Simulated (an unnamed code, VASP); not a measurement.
**Si2Mo in VASP and in the unnamed code**

```
Si Mo
1.0
    -1.63307    1.60104    3.90839
     1.63307   -1.60104    3.90839
     1.63307    1.60104   -3.90839
Si Mo
2 1
Direct
  0.33528 0.33528 0.00000
  0.66472 0.66472 0.00000
  0.00000 0.00000 0.00000
```

Change from the starting cell: strain e1 = +0.02, atoms carried along.

Alike in both runs: task single point; functional r2SCAN; k mesh 14 × 14 × 14; occupations gaussian, width 0.05 eV; no spin polarisation.

|  | VASP | unnamed code |
| --- | --- | --- |
| version | VASP 6.6.1 | unnamed code |
| potentials or method | VASP PAW PBE potentials, release 64 (Si, Mo_sv) | scalar-relativistic, plane waves, PAW |
| plane-wave cutoff (eV) | 550 | 500 |
| valence electrons in the cell | 22 | 22 |

```tsv
	VASP	unnamed code	unnamed code less VASP
gap on the k mesh at the Fermi level (eV)	none	none	-
pressure (GPa)	-3.6	-4.0	-0.36
traceless stress, the component that is largest in VASP (GPa)	-4.08	-4.09	-0.005
rms of the force components (eV/Å)	0.017	0.020	+0.0030
```

VASP's potentials were made for PBE, not for r2SCAN. Atom by atom the forces differ by 0.003 eV/Å (rms over components). A gap of «none» marks a metal or a gap that the smearing closes.

Time and hardware:

|  | VASP | unnamed code |
| --- | --- | --- |
| wall time | not given | 9.1 s |
| run on | 1 core | 4 threads |
| processor | AMD EPYC 9R45 (Zen 5) | Arm Neoverse V2 |
| launch command | `mpirun -np 1 vasp_std > vasp.out` | `dft run input.yaml --threads 4 --pin off --max-ram 7168MiB --backend cpu --events-out ev --progress --plain --runs-dir out` |

Each run was timed once on a shared host, so it is rough. A run may also have computed things that aren't shown. The unnamed code was a development build.
